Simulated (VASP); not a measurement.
# Ta4N5 (I4/m) in VASP: a series of runs, part 2 of 2

VASP 6.6.1.

### 3 Single point, r2SCAN

This run uses another cell than the first one, of 11.16 Å³/atom.

POSCAR

```
Ta4N5
1.0
   -3.4327044557      3.4327044557      2.1318811529
    3.4327044557     -3.4327044557      2.1318811529
    3.4327044557      3.4327044557     -2.1318811529
Ta N
4 5
Direct
    0.7829399314      0.6056050453      0.3885449767
    0.3943949547      0.7829399314      0.1773348861
    0.6056050453      0.2170600686      0.8226651139
    0.2170600686      0.3943949547      0.6114550233
    0.5000000000      0.5000000000      0.0000000000
    0.9082991208      0.3085216554      0.2168207762
    0.6914783446      0.9082991208      0.5997774654
    0.3085216554      0.0917008792      0.4002225346
    0.0917008792      0.6914783446      0.7831792238
```

INCAR.step1

```
SYSTEM = Ta4N5
  ALGO = Normal
  EDIFF = 1E-4
  ENCUT = 520
  GGA = PE
  ISMEAR = 0
  KPAR = 4
  LASPH = .True.
  LCHARG = .False.
  LREAL = .False.
  LWAVE = .True.
  NBANDS = 44
  NELM = 60
  PREC = Accurate
  SIGMA = 0.15
```

INCAR.step2

```
SYSTEM = Ta4N5
  ALGO = Normal
  EDIFF = 1E-6
  ENCUT = 520
  ISIF = 2
  ISMEAR = 0
  ISTART = 1
  KPAR = 4
  LASPH = .True.
  LCHARG = .False.
  LMIXTAU = .True.
  LREAL = .False.
  LWAVE = .False.
  METAGGA = R2SCAN
  NBANDS = 44
  NELM = 60
  PREC = Accurate
  SIGMA = 0.15
```

KPOINTS

```
k-points
0
Gamma
  12 12 12
  0 0 0
```

Potentials or basis: VASP PAW PBE potentials, release 64 (Ta_pv, N).

On the command line:

```console
$ cat potpaw_PBE.64/Ta_pv/POTCAR potpaw_PBE.64/N/POTCAR > POTCAR
$ cp INCAR.step1 INCAR
$ mpirun -np 4 vasp_std > vasp.out
$ cp INCAR.step2 INCAR
$ mpirun -np 4 vasp_std > vasp.out
```

OUTCAR:

```text
SYSTEM = Ta4N5
   EDIFF = 1E-6
   ENCUT = 520
   ISIF = 2
   ISMEAR = 0
   ISTART = 1
   LASPH = .True.
   LREAL = .False.
   METAGGA = R2SCAN
   NELM = 60
   PREC = Accurate

 ion  position               nearest neighbor table
   1  0.783  0.606  0.389-   5 2.07   8 2.14   8 2.14   7 2.17   9 2.20   6 2.21   3 2.93   2 2.93
                             4 2.95   4 2.95   2 3.17   2 3.17   3 3.17   3 3.17   4 3.31
   2  0.394  0.783  0.177-   5 2.07   6 2.14   6 2.14   9 2.17   8 2.20   7 2.21   4 2.93   1 2.93
                             3 2.95   3 2.95   1 3.17   1 3.17   4 3.17   4 3.17   3 3.31
   3  0.606  0.217  0.823-   5 2.07   9 2.14   9 2.14   6 2.17   7 2.20   8 2.21   1 2.93   4 2.93
                             2 2.95   2 2.95   4 3.17   4 3.17   1 3.17   1 3.17   2 3.31
   4  0.217  0.394  0.611-   5 2.07   7 2.14   7 2.14   8 2.17   6 2.20   9 2.21   2 2.93   3 2.93
                             1 2.95   1 2.95   3 3.17   3 3.17   2 3.17   2 3.17   1 3.31
   5  0.500  0.500  0.000-   1 2.07   4 2.07   3 2.07   2 2.07
   6  0.908  0.309  0.217-   2 2.14   2 2.14   3 2.17   4 2.20   1 2.21
   7  0.691  0.908  0.600-   4 2.14   4 2.14   1 2.17   3 2.20   2 2.21
   8  0.309  0.092  0.400-   1 2.14   1 2.14   4 2.17   2 2.20   3 2.21
   9  0.092  0.691  0.783-   3 2.14   3 2.14   2 2.17   1 2.20   4 2.21

  LATTYP: Found a body centered tetragonal cell.
 ALAT       =     6.8654089114
 C/A-ratio  =     0.6210500148

  Lattice vectors:

 A1 = (  -3.4327044557,   3.4327044557,   2.1318811529)
 A2 = (   3.4327044557,  -3.4327044557,   2.1318811529)
 A3 = (   3.4327044557,   3.4327044557,  -2.1318811529)

Analysis of symmetry for initial positions (statically):
=====================================================================
 Subroutine PRICEL returns:
 Original cell was already a primitive cell.

 Routine SETGRP: Setting up the symmetry group for a
 body centered tetragonal supercell.

 Subroutine GETGRP returns: Found  8 space group operations
 (whereof  8 operations were pure point group operations)
 out of a pool of 16 trial point group operations.

The static configuration has the point symmetry C_4h.

Analysis of symmetry for dynamics (positions and initial velocities):
=====================================================================
 Subroutine PRICEL returns:
 Original cell was already a primitive cell.

 Routine SETGRP: Setting up the symmetry group for a
 body centered tetragonal supercell.

 Subroutine GETGRP returns: Found  8 space group operations
 (whereof  8 operations were pure point group operations)
 out of a pool of 16 trial point group operations.

The dynamic configuration has the point symmetry C_4h.

 Subroutine INISYM returns: Found  8 space group operations
 (whereof  8 operations are pure point group operations),
 and found     1 'primitive' translations

----------------------------------------------------------------------------------------

                                     Primitive cell

  volume of cell :     100.4837

  direct lattice vectors                    reciprocal lattice vectors
    -3.432704456  3.432704456  2.131881153     0.000000000  0.145657748  0.234534650
     3.432704456 -3.432704456  2.131881153     0.145657748  0.000000000  0.234534650
     3.432704456  3.432704456 -2.131881153     0.145657748  0.145657748  0.000000000

  length of vectors
[... 79 lines left out ...]
   number of dos      NEDOS =    301   number of ions     NIONS =      9
   total plane-waves  NPLWV =  64000
   dimension x,y,z NGX =    40 NGY =   40 NGZ =   40
   dimension x,y,z NGXF=    80 NGYF=   80 NGZF=   80
   ions per type =               4   5
   NGX,Y,Z   is equivalent  to a cutoff of  12.54, 12.54, 12.54 a.u.
   NGXF,Y,Z  is equivalent  to a cutoff of  25.08, 25.08, 25.08 a.u.
 SYSTEM =  Ta4N5
   PREC   = accura    normal or accurate (medium, high low for compatibility)
   ISTART =      1    job   : 0-new  1-cont  2-samecut
   ICHARG =      0    charge: 1-file 2-atom 10-const
   ISPIN  =      1    spin polarized calculation?
   LNONCOLLINEAR =      F non collinear calculations
   LSORBIT =      F    spin-orbit coupling
   LASPH  =      T    aspherical Exc in radial PAW
   ENCUT  =  520.0 eV  38.22 Ry    6.18 a.u.   9.86  9.86  9.86*2*pi/ulx,y,z
   NELM   =     60;   NELMIN=  2; NELMDL=  0     # of ELM steps
   EDIFF  = 0.1E-05   stopping-criterion for ELM
   LREAL  =      F    real-space projection
   EDIFFG = 0.1E-04   stopping-criterion for IOM
   NSW    =      0    number of steps for IOM
   IBRION =     -1    ionic relax: 0-MD 1-quasi-New 2-CG
   NFREE  =      0    steps in history (QN), initial steepest desc. (CG)
   ISIF   =      2    stress and relaxation
   ISYM   =      2    0-nonsym 1-usesym 2-fastsym
   POTIM  = 0.5000    time-step for ionic-motion
   TEBEG  =    0.0;   TEEND  =   0.0 temperature during run
   PSTRESS=    0.0 pullay stress
   NELECT =      69.0000    total number of electrons
   NUPDOWN=      -1.0000    fix difference up-down
   EMIN   =  10.00;   EMAX   =-10.00  energy-range for DOS
   EFERMI =   0.00;   METHOD = LEGACY
   ISMEAR =     0;   SIGMA  =   0.15  broadening in eV -4-tet -1-fermi 0-gaus
   EFERMI_NEDOS =   21; number of points for ismear=-14 and -15
   IALGO  =     38    algorithm
   IMIX   =      4    mixing-type and parameters
     AMIX     =   0.40;   BMIX     =  1.00
     AMIX_MAG =   1.60;   BMIX_MAG =  1.00
  volume/ion in A,a.u.               =      11.16        75.34
  Fermi-wavevector in a.u.,A,eV,Ry     =   1.444306  2.729343 28.382028  2.086020
  Thomas-Fermi vector in A             =   2.562616
   LORBIT       =      0    0 simple, 1 ext, 2 COOP (PROOUT), +10 PAW based schemes
   METAGGA = R2SCAN    functional components
   LHFCALC =     F    Hartree Fock is set to
   AEXX    =    0.0000 exact exchange contribution
   IVDW    =     0    specifies the selected vdW correction
   LEPSILON=     F    determine dielectric tensor
   LRPA    =     F    only Hartree local field effects (RPA)
 non-spin polarized calculation
 Gauss-broadening in eV      SIGMA  =   0.15
  energy-cutoff  :      520.00
  volume of cell :      100.48
 maximum number of plane-waves:      2736
   NGX = 19   NGY = 19   NGZ = 19

 number of electron      69.0000003 magnetization

 Free energy of the ion-electron system (eV)
  ---------------------------------------------------
  ext. energy  EPLUGINS =         0.00000000
  ---------------------------------------------------
  free energy    TOTEN  =      -251.45629861 eV

  energy without entropy =     -251.44111252  energy(sigma->0) =     -251.44870557

 E-fermi :   7.7502     XC(G=0): -13.5695

 val. band max:        7.7370258912   @ k =  -0.3333   0.2500  -0.1667
 cond. band min:       7.7507021384   @ k =   0.5000   0.5000   0.3333
 fundamental gap:      0.0136762472
 Fermi energy:         7.7502048464

 k-point     1 :       0.0000    0.0000    0.0000
  band No.  band energies     occupation
      1     -29.8203      2.00000
      2     -29.8033      2.00000
      3     -29.6698      2.00000
      4     -29.6698      2.00000
      5     -29.6509      2.00000
      6     -29.6509      2.00000
[... 1117 lines left out ...]
     43      11.0047      0.00000
     44      11.4148      0.00000

 [... further k-points ...]

------------------------ aborting loop because EDIFF is reached ----------------------------------------

  FORCE on cell =-STRESS in cart. coord.  units (eV):
  Direction    XX          YY          ZZ          XY          YZ          ZX
  --------------------------------------------------------------------------------------
  -------------------------------------------------------------------------------------
  Total        0.8299166      0.8299166      1.1597305     -0.0000038     -0.0000000      0.0000000
  in kB       13.2327230     13.2327230     18.4914869     -0.0000608     -0.0000000      0.0000000
  external PRESSURE =      14.9856443 kB  Pullay stress =       0.0000000 kB

 VOLUME and BASIS-vectors are now :
 -----------------------------------------------------------------------------
  energy-cutoff  :      520.00
  volume of cell :      100.48
      direct lattice vectors                 reciprocal lattice vectors
    -3.432704456  3.432704456  2.131881153     0.000000000  0.145657748  0.234534650
     3.432704456 -3.432704456  2.131881153     0.145657748  0.000000000  0.234534650
     3.432704456  3.432704456 -2.131881153     0.145657748  0.145657748  0.000000000

 POSITION                                       TOTAL-FORCE (eV/Angst)
 -----------------------------------------------------------------------------------
      0.72502      1.94250      2.13188        -0.016546     -0.007434      0.000000
      1.94250     -0.72502      2.13188        -0.007434      0.016546     -0.000000
      1.49021      4.15773      0.00000         0.007434     -0.016546      0.000000
      2.70768      1.49021     -0.00000         0.016546      0.007434     -0.000000
      0.00000      0.00000      2.13188        -0.000000     -0.000000     -0.000000
     -1.31458      2.80314      2.13188        -0.013328      0.024623      0.000000
      2.80314      1.31458      2.13188         0.024623      0.013328      0.000000
      0.62956      2.11813      0.00000        -0.024623     -0.013328      0.000000
      4.74728      0.62956      0.00000         0.013328     -0.024623     -0.000000
 -----------------------------------------------------------------------------------
    total drift:                                0.000000     -0.000000     -0.000000

  FREE ENERGIE OF THE ION-ELECTRON SYSTEM (eV)
  ---------------------------------------------------
  free  energy   TOTEN  =      -251.4562986139 eV

  energy  without entropy=     -251.4411125170  energy(sigma->0) =     -251.44870557
```

Run time: 14 min. Hardware: 4 MPI ranks of Intel Xeon Platinum 8488C (Sapphire Rapids), shared host; peak memory 0.84 GiB.

What came out:

* Free energy: -251.4563 eV
* Pressure: 1.5 GPa
* Largest force: 0.028 eV/Å
* Band gap on the k mesh: zero (an odd number of electrons rules out a gap without spin polarisation)

Forces on the atoms (eV/Å):
```
Ta  -0.017 -0.007  0.000
Ta  -0.007  0.017  0.000
Ta   0.007 -0.017  0.000
Ta   0.017  0.007  0.000
N    0.000  0.000  0.000
N   -0.013  0.025  0.000
N    0.025  0.013  0.000
N   -0.025 -0.013  0.000
N    0.013 -0.025  0.000
```

Stress tensor (GPa, compression positive):
```
1.32 0.00 0.00
0.00 1.32 0.00
0.00 0.00 1.85
```

Caveat: the PAW data sets were made with another functional, which shifts forces and pressure a little; spin-orbit coupling is left out, which moves the levels of the heavy elements; an odd number of electrons without spin polarisation forces a metal; a magnetic or distorted state may lie lower.

### 4 Relaxation of cell and atoms, r2SCAN

POSCAR

```
Ta4N5
1.0
   -3.4362702628      3.4362702628      2.1374763015
    3.4362702628     -3.4362702628      2.1374763015
    3.4362702628      3.4362702628     -2.1374763015
Ta N
4 5
Direct
    0.7828247200      0.6054217400      0.3882464600
    0.3945782600      0.7828247200      0.1774029700
    0.6054217500      0.2171752800      0.8225970300
    0.2171752800      0.3945782500      0.6117535400
    0.5000000000      0.5000000000      0.0000000000
    0.9084665700      0.3090394800      0.2175060500
    0.6909605200      0.9084665700      0.5994270900
    0.3090394800      0.0915334300      0.4005729100
    0.0915334300      0.6909605200      0.7824939500
```

INCAR.step1

```
SYSTEM = Ta4N5
PREC = Accurate ; ENCUT = 600
ISMEAR = 0 ; SIGMA = 0.1
LREAL = .False. ; LASPH = .True.
NELM = 80 ; GGA = PE
ALGO = Normal ; EDIFF = 1E-4
LWAVE = .True. ; LCHARG = .False.
KPAR = 4
```

INCAR.step2

```
SYSTEM = Ta4N5
PREC = Accurate ; ENCUT = 600
EDIFF = 1E-7 ; ISMEAR = 0
SIGMA = 0.1 ; LREAL = .False.
LASPH = .True. ; NELM = 80
ALGO = Normal ; ISIF = 3
LWAVE = .False. ; LCHARG = .False.
METAGGA = R2SCAN ; LMIXTAU = .True.
IBRION = 2 ; NSW = 100
EDIFFG = -0.005 ; ISTART = 1
KPAR = 4
```

KPOINTS

```
regular mesh
0
Gamma
  10 10 10
  0 0 0
```

On the command line:

```console
$ cat potpaw_PBE.64/Ta_pv/POTCAR potpaw_PBE.64/N/POTCAR > POTCAR
$ cp INCAR.step1 INCAR
$ mpirun -np 4 vasp_std > vasp.out
$ cp INCAR.step2 INCAR
$ mpirun -np 4 vasp_std > vasp.out
```

Wall time 72 min (4 MPI ranks of Intel Xeon Platinum 8488C (Sapphire Rapids), shared host); peak memory 0.7 GiB.

The run converged. Its results:

- Free energy: -251.4536 eV
- Relaxed volume: 11.22 Å³/atom
- Relaxed cell: a = 5.311 Å, b = 5.311 Å, c = 5.311 Å, α = 99.30°, β = 99.30°, γ = 132.60°
- Space group after relaxing (to 0.1 Å): I4/m (No. 87)
- Energy gained by relaxing: 0.1 meV/atom
- Ionic steps: 8
- Pressure after relaxing: 0.0 GPa
- Band gap on the k mesh: zero (an odd number of electrons rules out a gap without spin polarisation)

Forces on the atoms (eV/Å):
```
Ta  -0.002  0.002  0.000
Ta   0.002  0.002  0.000
Ta  -0.002 -0.002  0.000
Ta   0.002 -0.002  0.000
N    0.000  0.000  0.000
N   -0.003  0.001  0.000
N    0.001  0.003  0.000
N   -0.001 -0.003  0.000
N    0.003 -0.001  0.000
```

Step by step:
| step | energy change (eV) | largest force (eV/Å) | pressure (GPa) | volume (Å³) |
| --- | --- | --- | --- | --- |
| 1 | 0.0000 | 0.0553 | 0.10 | 100.96 |
| 2 | 0.0001 | 0.0672 | -0.29 | 101.05 |
| 3 | -0.0009 | 0.0326 | -0.10 | 101.00 |
| 4 | -0.0010 | 0.0146 | 0.17 | 100.92 |
| 5 | -0.0011 | 0.0108 | 0.09 | 100.95 |
| 6 | -0.0011 | 0.0113 | -0.14 | 101.01 |
| 7 | -0.0011 | 0.0066 | -0.02 | 100.98 |
| 8 | -0.0011 | 0.0029 | -0.01 | 100.97 |

Final structure:
```
Ta N
1.0
    -3.43881    3.43881    2.13461
     3.43881   -3.43881    2.13461
     3.43881    3.43881   -2.13461
Ta N
4 5
Direct
  0.78272 0.60567 0.38840
  0.39433 0.78272 0.17705
  0.60567 0.21728 0.82295
  0.21728 0.39433 0.61160
  0.50000 0.50000 0.00000
  0.90834 0.30864 0.21698
  0.69136 0.90834 0.59970
  0.30864 0.09166 0.40030
  0.09166 0.69136 0.78302
```

Levels at points of the mesh, in eV from the Fermi level:
| k point | band 33 | band 34 | band 35 | band 36 | band 37 | band 38 |
| --- | --- | --- | --- | --- | --- | --- |
| (0.00, 0.00, 0.00) | -1.46 | -1.46 | -1.09 | 0.59 | 1.11 | 1.15 |
| (0.50, 0.00, 0.00) | -1.30 | 0.52 | 1.08 | 1.50 | 1.85 | 1.95 |
| (0.50, 0.50, 0.00) | -3.01 | -1.74 | -0.70 | 0.50 | 0.73 | 1.61 |
| (0.50, 0.50, 0.50) | -3.40 | -2.08 | -1.81 | -0.46 | -0.46 | 2.53 |

Caveat: the PAW data sets were made with another functional, which shifts forces and pressure a little; spin-orbit coupling is left out, which moves the levels of the heavy elements; an odd number of electrons without spin polarisation forces a metal; a magnetic or distorted state may lie lower.

### 5 Summary

```tsv
task	potentials or basis	cell	k mesh	cutoff (eV)	smearing	gap on the mesh (eV)	pressure (GPa)	largest force (eV/Å)
single point	VASP PAW PBE potentials, release 64 (Ta_sv_GW, N)	a = 5.309 Å, angles 99.3, 99.3, 132.5°, 9 atoms, atomic positions A	6 × 6 × 6	770	gaussian 0.1 eV	none	-1.3	0.08
single point	VASP PAW PBE potentials, release 64 (Ta_pv, N)	a = 5.302 Å, angles 99.3, 99.3, 132.6°, 9 atoms, atomic positions B	12 × 12 × 12	520	gaussian 0.15 eV	none	1.5	0.03
relaxation of cell and atoms	VASP PAW PBE potentials, release 64 (Ta_pv, N)	relaxed from a = 5.309 Å, angles 99.3, 99.3, 132.5°, 9 atoms, atomic positions A	10 × 10 × 10	600	gaussian 0.1 eV	none	0.0	-
```

Alike in all rows: level r2SCAN; no spin polarisation.

Caveats: the PAW data sets were made with another functional, which shifts forces and pressure a little; spin-orbit coupling is left out, which moves the levels of the heavy elements; an odd number of electrons without spin polarisation forces a metal; a magnetic or distorted state may lie lower.

Total energies depend on the potentials used, so only differences within one code and one set of settings carry meaning.

The gap in the log of VASP goes by the Fermi energy; the results here count the filled bands.